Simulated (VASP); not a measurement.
# TiC (Fm-3m) in VASP: single point with LDA

Aim: the single point of TiC with LDA.

All numbers are computed with VASP 6.6.1; they aren't measurements. Logs are shortened: lines on timing, memory, paths and dates and some standing lists are left out, and cuts for length are marked.

## Step 1: The cell of the first run

It takes space group Fm-3m (No. 225, cubic). Conventional cell: a = 4.319 Å, b = 4.319 Å, c = 4.319 Å, α = 90.00°, β = 90.00°, γ = 90.00°. Ti (site symmetry m-3m) has 6 C at 2.16 Å within 2.9 Å. Within 2.9 Å of C (site symmetry m-3m) lie 6 Ti at 2.16 Å.

## Step 2: Single point, LDA

Input file POSCAR:

```
TiC
1.0
    0.0000000000      2.1593000000      2.1593000000
    2.1593000000      0.0000000000      2.1593000000
    2.1593000000      2.1593000000      0.0000000000
Ti C
1 1
Direct
    0.0000000000      0.0000000000      0.0000000000
    0.5000000000      0.5000000000      0.5000000000
```

Input file INCAR.step1:

```
  ALGO = Normal
  EDIFF = 1E-6
  ENCUT = 520
  GGA = CA
  GGA_COMPAT = False
  ISIF = 2
  ISMEAR = 1
  LASPH = True
  LCHARG = True
  LMAXMIX = 4
  LORBIT = 11
  LREAL = False
  LWAVE = False
  NBANDS = 15
  NEDOS = 2001
  NELM = 120
  PREC = Accurate
  SIGMA = 0.1
```

Input file KPOINTS.step1:

```
k-points
0
Gamma
  11 11 11
```

Input file INCAR.step2:

```
  ALGO = Normal
  EDIFF = 1E-6
  ENCUT = 520
  GGA = CA
  GGA_COMPAT = False
  ICHARG = 11
  ISIF = 2
  ISMEAR = -5
  LASPH = True
  LCHARG = False
  LMAXMIX = 4
  LORBIT = 11
  LREAL = False
  LWAVE = False
  NEDOS = 2001
  NELM = 120
  PREC = Accurate
  SIGMA = 0.1
```

Input file KPOINTS.step2:

```
k-points
0
Gamma
  17 17 17
```

Potentials or basis: VASP PAW LDA potentials, release 64 (Ti_sv, C).

On the command line:

```sh
cat potpaw_LDA.64/Ti_sv/POTCAR potpaw_LDA.64/C/POTCAR > POTCAR
cp INCAR.step1 INCAR
cp KPOINTS.step1 KPOINTS
mpirun -np 1 vasp_std > vasp.out
cp INCAR.step2 INCAR
cp KPOINTS.step2 KPOINTS
mpirun -np 1 vasp_std > vasp.out
```

OUTCAR:

```text
EDIFF = 1E-6
   ENCUT = 520
   GGA = CA
   ICHARG = 11
   ISIF = 2
   ISMEAR = -5
   LASPH = True
   LORBIT = 11
   LREAL = False
   NELM = 120
   PREC = Accurate

 ion  position               nearest neighbor table
   1  0.000  0.000  0.000-   2 2.16   2 2.16   2 2.16   2 2.16   2 2.16   2 2.16
   2  0.500  0.500  0.500-   1 2.16   1 2.16   1 2.16   1 2.16   1 2.16   1 2.16

  LATTYP: Found a face centered cubic cell.
 ALAT       =     4.3186000000

  Lattice vectors:

 A1 = (   0.0000000000,   2.1593000000,   2.1593000000)
 A2 = (   2.1593000000,   0.0000000000,   2.1593000000)
 A3 = (   2.1593000000,   2.1593000000,   0.0000000000)

Analysis of symmetry for initial positions (statically):
=====================================================================
 Subroutine PRICEL returns:
 Original cell was already a primitive cell.

 Routine SETGRP: Setting up the symmetry group for a
 face centered cubic supercell.

 Subroutine GETGRP returns: Found 48 space group operations
 (whereof 48 operations were pure point group operations)
 out of a pool of 48 trial point group operations.

The static configuration has the point symmetry O_h .

Analysis of symmetry for dynamics (positions and initial velocities):
=====================================================================
 Subroutine PRICEL returns:
 Original cell was already a primitive cell.

 Routine SETGRP: Setting up the symmetry group for a
 face centered cubic supercell.

 Subroutine GETGRP returns: Found 48 space group operations
 (whereof 48 operations were pure point group operations)
 out of a pool of 48 trial point group operations.

The dynamic configuration has the point symmetry O_h .

 Subroutine INISYM returns: Found 48 space group operations
 (whereof 48 operations are pure point group operations),
 and found     1 'primitive' translations

----------------------------------------------------------------------------------------

                                     Primitive cell

  volume of cell :      20.1358

  direct lattice vectors                    reciprocal lattice vectors
     0.000000000  2.159300000  2.159300000    -0.231556523  0.231556523  0.231556523
     2.159300000  0.000000000  2.159300000     0.231556523 -0.231556523  0.231556523
     2.159300000  2.159300000  0.000000000     0.231556523  0.231556523 -0.231556523

  length of vectors
     3.053711345  3.053711345  3.053711345     0.401067663  0.401067663  0.401067663

  position of ions in fractional coordinates (direct lattice)
     0.000000000  0.000000000  0.000000000
[... 98 lines left out ...]
   IMIX   =      4    mixing-type and parameters
     AMIX     =   0.40;   BMIX     =  1.00
     AMIX_MAG =   1.60;   BMIX_MAG =  1.00
  volume/ion in A,a.u.               =      10.07        67.94
  Fermi-wavevector in a.u.,A,eV,Ry     =   1.516323  2.865436 31.283015  2.299237
  Thomas-Fermi vector in A             =   2.625728
   LORBIT       =     11    0 simple, 1 ext, 2 COOP (PROOUT), +10 PAW based schemes
   GGA     = CA    functional components
   LHFCALC =     F    Hartree Fock is set to
   AEXX    =    0.0000 exact exchange contribution
   IVDW    =     0    specifies the selected vdW correction
   LEPSILON=     F    determine dielectric tensor
   LRPA    =     F    only Hartree local field effects (RPA)
 non-spin polarized calculation
 Fermi weights with tetrahedron method with Bloechl corrections
  energy-cutoff  :      520.00
  volume of cell :       20.14
 maximum number of plane-waves:       556

 number of electron      16.0000002 magnetization

 Free energy of the ion-electron system (eV)
  ---------------------------------------------------
  ext. energy  EPLUGINS =         0.00000000
  ---------------------------------------------------
  free energy    TOTEN  =       -20.51542083 eV

  energy without entropy =      -20.51542083  energy(sigma->0) =      -20.51542083

 E-fermi :   9.3494     XC(G=0): -13.0226

 val. band max:        9.3729784464   @ k =   0.1176   0.0588   0.0000
 cond. band min:       9.2029232534   @ k =   0.1765   0.1765   0.0000
 fundamental gap:     -0.1700551930
 Fermi energy:         9.3493853698

 k-point     1 :       0.0000    0.0000    0.0000
  band No.  band energies     occupation
      1     -46.5182      2.00000
      2     -22.9196      2.00000
      3     -22.9196      2.00000
      4     -22.9196      2.00000
      5      -2.9119      2.00000
      6       9.9689      0.00000
      7       9.9689      0.00000
      8       9.9689      0.00000
      9      11.0392      0.00000
     10      11.0392      0.00000
     11      11.0453      0.00000
     12      11.0663      0.00000
[... 331 lines left out ...]
 k-point    24 :      -0.1176    0.0588    0.0000
  band No.  band energies     occupation
      1     -46.5020      2.00000
      2     -23.0230      2.00000
      3     -22.9438      2.00000
      4     -22.9238      2.00000
      5      -2.4204      2.00000
      6       8.3586      2.00000
      7       8.6562      2.00000
      8       8.8176      2.05008
      9      10.2509      0.00000
     10      10.8129      0.00000
     11      11.8484      0.00000
     12      12.8830      0.00000

 [... further k-points ...]

------------------------ aborting loop because EDIFF is reached ----------------------------------------

  FORCE on cell =-STRESS in cart. coord.  units (eV):
  Direction    XX          YY          ZZ          XY          YZ          ZX
  --------------------------------------------------------------------------------------
  -------------------------------------------------------------------------------------
  Total       -1.2054063     -1.2054063     -1.2054063      0.0000000     -0.0000000     -0.0000000
  in kB      -95.9124735    -95.9124735    -95.9124735      0.0000000     -0.0000000     -0.0000000
  external PRESSURE =     -95.9124735 kB  Pullay stress =       0.0000000 kB

 VOLUME and BASIS-vectors are now :
 -----------------------------------------------------------------------------
  energy-cutoff  :      520.00
  volume of cell :       20.14
      direct lattice vectors                 reciprocal lattice vectors
     0.000000000  2.159300000  2.159300000    -0.231556523  0.231556523  0.231556523
     2.159300000  0.000000000  2.159300000     0.231556523 -0.231556523  0.231556523
     2.159300000  2.159300000  0.000000000     0.231556523  0.231556523 -0.231556523

 POSITION                                       TOTAL-FORCE (eV/Angst)
 -----------------------------------------------------------------------------------
      0.00000      0.00000      0.00000         0.000000      0.000000      0.000000
      2.15930      2.15930      2.15930         0.000000      0.000000      0.000000
 -----------------------------------------------------------------------------------
    total drift:                                0.000000     -0.000000     -0.000000

  FREE ENERGIE OF THE ION-ELECTRON SYSTEM (eV)
  ---------------------------------------------------
  free  energy   TOTEN  =       -20.5154208333 eV

  energy  without entropy=      -20.5154208333  energy(sigma->0) =      -20.51542083

 total charge

# of ion       s       p       d       tot
------------------------------------------
    1        2.203   6.253   1.995  10.451
    2        0.887   1.504   0.000   2.391
--------------------------------------------------
tot          3.090   7.757   1.995  12.842
```

It took 32 s on 1 thread of Intel Xeon 8481C, shared host; peak memory 0.16 GiB.

What came out:

| Item | Value |
| --- | --- |
| Valence electrons inside the program's atomic spheres | Ti 10.45; C 2.39 |
